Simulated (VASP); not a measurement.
Runs of VASP 6.6.1 on Zn. The structure is that of space group P6_3/mmc (No. 194), or close to it. The cells are those of the table. 

```csv
task,cell,k mesh,cutoff (eV),smearing,gap on the mesh (eV),pressure (GPa),relaxed volume (Å³/atom)
single point,"a = 2.549, b = 2.549, c = 4.862 Å, angles 90.0, 90.0, 120.0°, 2 atoms",15 × 15 × 8,520,gaussian 0.1 eV,none,0.8,-
relaxation of cell and atoms,"relaxed from a = 2.614, b = 2.614, c = 4.873 Å, angles 90.0, 90.0, 120.0°, 2 atoms",15 × 15 × 8,600,gaussian 0.1 eV,none,0.0,13.76
single point,"a = 2.560, b = 2.560, c = 4.799 Å, angles 90.0, 90.0, 120.0°, 2 atoms",18 × 18 × 8,520,fermi-dirac 0.15 eV,none,(a),-
relaxation of cell and atoms,"relaxed from a = 2.549, b = 2.549, c = 4.862 Å, angles 90.0, 90.0, 120.0°, 2 atoms",18 × 18 × 8,600,fermi-dirac 0.15 eV,none,0.0,13.69
```

Alike in all rows: level LDA; potentials or basis VASP PAW LDA potentials, release 64 (Zn); no spin polarisation.

Q: Estimate the missing entries.

A: (a) 0.7.

A gap of «none» marks levels without a gap at the run's occupations.

Wall time of the runs with 2 atoms in the input: LDA single point (2 runs), 28 to 29 s each; LDA cell relaxation (2 runs), 3.1 to 4.6 min each. They ran on one MPI rank of Intel Xeon 6975P-C (Granite Rapids). Launch command: `mpirun -np 1 vasp_std > vasp.out`. This isn't a like-for-like benchmark. The hosts were shared with other jobs.
